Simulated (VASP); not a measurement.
# K (Im-3m) in VASP: relaxation of volume and atoms at fixed shape with PBEsol

Aim: the relaxation of volume and atoms at fixed shape of K with PBEsol.

All numbers are computed with VASP 6.6.1; they aren't measurements. Logs are shortened: lines on timing, memory, paths and dates and some standing lists are left out, and cuts for length are marked.

### Step 1. The cell of the first run

Symmetry: Im-3m, No. 229, cubic system. The conventional cell has a = 5.225 Å, b = 5.225 Å, c = 5.225 Å, α = 90.00°, β = 90.00°, γ = 90.00°.

### Step 2. Relaxation of volume and atoms at fixed shape, PBEsol

INCAR reads:

```
PREC = Accurate
ENCUT = 500
EDIFF = 1E-7
ISMEAR = -1
SIGMA = 0.1
LREAL = False
LASPH = True
NELM = 120
ALGO = Normal
ISIF = 8
LWAVE = False
LCHARG = False
GGA = PS
IBRION = 2
NSW = 60
EDIFFG = -0.01
GGA_COMPAT = False
NELMIN = 4
```

KPOINTS reads:

```
regular mesh
0
Gamma
  6 6 6
```

POSCAR reads:

```
K
1.0
   -2.6125000000      2.6125000000      2.6125000000
    2.6125000000     -2.6125000000      2.6125000000
    2.6125000000      2.6125000000     -2.6125000000
K
1
Direct
    0.0000000000      0.0000000000      0.0000000000
```

Potentials or basis: VASP PAW PBE potentials, release 64 (K_sv).

The run is started by

```
> cat potpaw_PBE.64/K_sv/POTCAR > POTCAR
> mpirun -np 1 vasp_std > vasp.out
```

OUTCAR:

```text
PREC = Accurate
   ENCUT = 500
   EDIFF = 1E-7
   ISMEAR = -1
   LREAL = False
   LASPH = True
   NELM = 120
   ISIF = 8
   GGA = PS
   IBRION = 2
   NSW = 60
   EDIFFG = -0.01
   NELMIN = 4

 ion  position               nearest neighbor table
   1  0.000  0.000  0.000-

  LATTYP: Found a body centered cubic cell.
 ALAT       =     5.2250000000

  Lattice vectors:

 A1 = (  -2.6125000000,   2.6125000000,   2.6125000000)
 A2 = (   2.6125000000,  -2.6125000000,   2.6125000000)
 A3 = (   2.6125000000,   2.6125000000,  -2.6125000000)

Analysis of symmetry for initial positions (statically):
=====================================================================
 Subroutine PRICEL returns:
 Original cell was already a primitive cell.

 Routine SETGRP: Setting up the symmetry group for a
 body centered cubic supercell.

 Subroutine GETGRP returns: Found 48 space group operations
 (whereof 48 operations were pure point group operations)
 out of a pool of 48 trial point group operations.

The static configuration has the point symmetry O_h .

Analysis of symmetry for dynamics (positions and initial velocities):
=====================================================================
 Subroutine PRICEL returns:
 Original cell was already a primitive cell.

 Routine SETGRP: Setting up the symmetry group for a
 body centered cubic supercell.

 Subroutine GETGRP returns: Found 48 space group operations
 (whereof 48 operations were pure point group operations)
 out of a pool of 48 trial point group operations.

The dynamic configuration has the point symmetry O_h .

 Subroutine INISYM returns: Found 48 space group operations
 (whereof 48 operations are pure point group operations),
 and found     1 'primitive' translations

----------------------------------------------------------------------------------------

                                     Primitive cell

  volume of cell :      71.3229

  direct lattice vectors                    reciprocal lattice vectors
    -2.612500000  2.612500000  2.612500000     0.000000000  0.191387560  0.191387560
     2.612500000 -2.612500000  2.612500000     0.191387560  0.000000000  0.191387560
     2.612500000  2.612500000 -2.612500000     0.191387560  0.191387560  0.000000000

  length of vectors
     4.524982735  4.524982735  4.524982735     0.270662883  0.270662883  0.270662883

  position of ions in fractional coordinates (direct lattice)
     0.000000000  0.000000000  0.000000000

  ion indices of the primitive-cell ions
   primitive index   ion index
                 1           1

----------------------------------------------------------------------------------------

 KPOINTS: regular mesh

Automatic generation of k-mesh.
 Grid dimensions read from file:
 generate k-points for:    6    6    6

 Generating k-lattice:

  Cartesian coordinates                     Fractional coordinates (reciprocal lattice)
     0.000000000  0.031897927  0.031897927     0.166666667  0.000000000  0.000000000
     0.031897927  0.000000000  0.031897927     0.000000000  0.166666667  0.000000000
     0.031897927  0.031897927  0.000000000     0.000000000  0.000000000  0.166666667

  Length of vectors
     0.045110480  0.045110480  0.045110480

  Shift w.r.t. Gamma in fractional coordinates (k-lattice)
     0.000000000  0.000000000  0.000000000

 Subroutine IBZKPT returns following result:
 ===========================================

 Found     16 irreducible k-points:

 Following reciprocal coordinates:
            Coordinates               Weight
  0.000000  0.000000  0.000000      1.000000
  0.166667  0.000000  0.000000     12.000000
  0.333333  0.000000  0.000000     12.000000
  0.500000  0.000000  0.000000      6.000000
  0.166667  0.166667  0.000000     24.000000
  0.333333  0.166667  0.000000     48.000000
[... 8 lines left out ...]
  0.500000  0.500000  0.333333     12.000000
  0.500000  0.500000  0.500000      1.000000
   k-points           NKPTS =     16   k-points in BZ     NKDIM =     16   number of bands    NBANDS=      8
   number of dos      NEDOS =    301   number of ions     NIONS =      1
   total plane-waves  NPLWV =  46656
   dimension x,y,z NGX =    36 NGY =   36 NGZ =   36
   dimension x,y,z NGXF=    72 NGYF=   72 NGZF=   72
   ions per type =               1
   NGX,Y,Z   is equivalent  to a cutoff of  13.23, 13.23, 13.23 a.u.
   NGXF,Y,Z  is equivalent  to a cutoff of  26.45, 26.45, 26.45 a.u.
 SYSTEM =  unknown system
   PREC   = accura    normal or accurate (medium, high low for compatibility)
   ISTART =      0    job   : 0-new  1-cont  2-samecut
   ICHARG =      2    charge: 1-file 2-atom 10-const
   ISPIN  =      1    spin polarized calculation?
   LNONCOLLINEAR =      F non collinear calculations
   LSORBIT =      F    spin-orbit coupling
   LASPH  =      T    aspherical Exc in radial PAW
   ENCUT  =  500.0 eV  36.75 Ry    6.06 a.u.   8.25  8.25  8.25*2*pi/ulx,y,z
   NELM   =    120;   NELMIN=  4; NELMDL= -5     # of ELM steps
   EDIFF  = 0.1E-06   stopping-criterion for ELM
   LREAL  =      F    real-space projection
   EDIFFG = -.1E-01   stopping-criterion for IOM
   NSW    =     60    number of steps for IOM
   IBRION =      2    ionic relax: 0-MD 1-quasi-New 2-CG
   NFREE  =      1    steps in history (QN), initial steepest desc. (CG)
   ISIF   =      8    stress and relaxation
   ISYM   =      2    0-nonsym 1-usesym 2-fastsym
   POTIM  = 0.5000    time-step for ionic-motion
   TEBEG  =    0.0;   TEEND  =   0.0 temperature during run
   PSTRESS=    0.0 pullay stress
   NELECT =       9.0000    total number of electrons
   NUPDOWN=      -1.0000    fix difference up-down
   EMIN   =  10.00;   EMAX   =-10.00  energy-range for DOS
   EFERMI =   0.00;   METHOD = LEGACY
   ISMEAR =    -1;   SIGMA  =   0.10  broadening in eV -4-tet -1-fermi 0-gaus
   EFERMI_NEDOS =   21; number of points for ismear=-14 and -15
   IALGO  =     38    algorithm
   IMIX   =      4    mixing-type and parameters
     AMIX     =   0.40;   BMIX     =  1.00
     AMIX_MAG =   1.60;   BMIX_MAG =  1.00
  volume/ion in A,a.u.               =      71.32       481.31
  Fermi-wavevector in a.u.,A,eV,Ry     =   0.821131  1.551714  9.173822  0.674257
  Thomas-Fermi vector in A             =   1.932236
   LORBIT       =      0    0 simple, 1 ext, 2 COOP (PROOUT), +10 PAW based schemes
   GGA     = PS    functional components
   LHFCALC =     F    Hartree Fock is set to
   AEXX    =    0.0000 exact exchange contribution
   IVDW    =     0    specifies the selected vdW correction
   LEPSILON=     F    determine dielectric tensor
   LRPA    =     F    only Hartree local field effects (RPA)
 conjugate gradient relaxation of ions
 non-spin polarized calculation
  energy-cutoff  :      500.00
  volume of cell :       71.32
 maximum number of plane-waves:      1865
 NGX is ok and might be reduce to    36

 number of electron       9.0000000 magnetization

 Free energy of the ion-electron system (eV)
  ---------------------------------------------------
  ext. energy  EPLUGINS =         0.00000000
  ---------------------------------------------------
  free energy    TOTEN  =        -1.13772156 eV

  energy without entropy =       -1.10257350  energy(sigma->0) =       -1.12014753

 E-fermi :  -0.0928     XC(G=0):  -5.7732

 val. band max:       -0.3497224965   @ k =   0.1667   0.1667   0.1667
 cond. band min:      -0.0689188990   @ k =   0.3333   0.1667   0.0000
 fundamental gap:      0.2808035975
 Fermi energy:        -0.0927670807

 k-point     1 :       0.0000    0.0000    0.0000
  band No.  band energies     occupation
      1     -32.0733      2.00000
      2     -15.5808      2.00000
      3     -15.5808      2.00000
      4     -15.5808      2.00000
      5      -2.3030      2.00000
      6       4.2253      0.00000
      7       4.2253      0.00000
      8       4.2253      0.00000

 k-point     2 :       0.1667    0.0000    0.0000
  band No.  band energies     occupation
      1     -32.0721      2.00000
      2     -15.6002      2.00000
      3     -15.5872      2.00000
      4     -15.5808      2.00000
      5      -1.9526      2.00000
      6       3.5883      0.00000
      7       3.8389      0.00000
      8       4.5097      0.00000

 k-point     3 :       0.3333    0.0000    0.0000
  band No.  band energies     occupation
      1     -32.0696      2.00000
      2     -15.6385      2.00000
      3     -15.6001      2.00000
      4     -15.5807      2.00000
      5      -0.9672      1.99968
      6       2.0715      0.00000
      7       3.2893      0.00000
      8       5.0085      0.00000

 k-point     4 :       0.5000    0.0000    0.0000
  band No.  band energies     occupation
      1     -32.0684      2.00000
      2     -15.6573      2.00000
      3     -15.6065      2.00000
      4     -15.5807      2.00000
      5       0.3421      0.02551
      6       0.6014      0.00193
      7       3.0732      0.00000
      8       4.8406      0.00000

 k-point     5 :       0.1667    0.1667    0.0000
  band No.  band energies     occupation
      1     -32.0702      2.00000
      2     -15.6262      2.00000
      3     -15.5952      2.00000
      4     -15.5852      2.00000
      5      -1.2829      1.99999
      6       2.7469      0.00000
      7       3.1412      0.00000
      8       4.7911      0.00000
[... 89 lines left out ...]
 k-point    14 :      -0.3333    0.3333    0.3333
  band No.  band energies     occupation
      1     -32.0666      2.00000
      2     -15.6312      2.00000
      3     -15.6215      2.00000
      4     -15.6215      2.00000
      5       0.1929      0.10872
      6       2.1093      0.00000
      7       3.3721      0.00000
      8       3.3721      0.00000

 k-point    15 :       0.5000    0.5000    0.3333
  band No.  band energies     occupation
      1     -32.0656      2.00000
      2     -15.6413      2.00000
      3     -15.6286      2.00000
      4     -15.6223      2.00000
      5       1.1894      0.00001
      6       1.4133      0.00000
      7       2.9675      0.00000
      8       3.3583      0.00000

 k-point    16 :       0.5000    0.5000    0.5000
  band No.  band energies     occupation
      1     -32.0646      2.00000
      2     -15.6359      2.00000
      3     -15.6359      2.00000
      4     -15.6359      2.00000
      5       1.5597      0.00000
      6       1.5597      0.00000
      7       3.4494      0.00000
      8       3.4494      0.00000

------------------------ aborting loop because EDIFF is reached ----------------------------------------

  FORCE on cell =-STRESS in cart. coord.  units (eV):
  Direction    XX          YY          ZZ          XY          YZ          ZX
  --------------------------------------------------------------------------------------
  -------------------------------------------------------------------------------------
  Total        0.0004674      0.0004674      0.0004674     -0.0000000      0.0000000     -0.0000000
  in kB        0.0104990      0.0104990      0.0104990     -0.0000000      0.0000000     -0.0000000
  external PRESSURE =       0.0104990 kB  Pullay stress =       0.0000000 kB

 VOLUME and BASIS-vectors are now :
 -----------------------------------------------------------------------------
  energy-cutoff  :      500.00
  volume of cell :       71.32
      direct lattice vectors                 reciprocal lattice vectors
    -2.612500000  2.612500000  2.612500000     0.000000000  0.191387560  0.191387560
     2.612500000 -2.612500000  2.612500000     0.191387560  0.000000000  0.191387560
     2.612500000  2.612500000 -2.612500000     0.191387560  0.191387560  0.000000000

 POSITION                                       TOTAL-FORCE (eV/Angst)
 -----------------------------------------------------------------------------------
      0.00000      0.00000      0.00000         0.000000      0.000000      0.000000
 -----------------------------------------------------------------------------------
    total drift:                               -0.000000      0.000000      0.000000

  FREE ENERGIE OF THE ION-ELECTRON SYSTEM (eV)
  ---------------------------------------------------
  free  energy   TOTEN  =        -1.1377215582 eV

  energy  without entropy=       -1.1025734982  energy(sigma->0) =       -1.12014753

 reached required accuracy - stopping structural energy minimisation
```

It took 9.2 s on 1 thread of Intel Xeon (Emerald Rapids), shared host; peak memory 0.19 GiB.

Results:

* Free energy: -1.1377 eV
* Pressure after relaxing: 0.0 GPa
* Band gap on the k mesh: zero (an odd number of electrons rules out a gap without spin polarisation)

Final structure:
```
K
1.0
    -2.61250    2.61250    2.61250
     2.61250   -2.61250    2.61250
     2.61250    2.61250   -2.61250
K
1
Direct
  0.00000 0.00000 0.00000
```

Caveat: the PAW data sets were made with another functional, which shifts forces and pressure a little.

The gap in the log of VASP goes by the Fermi energy; the results here count the filled bands.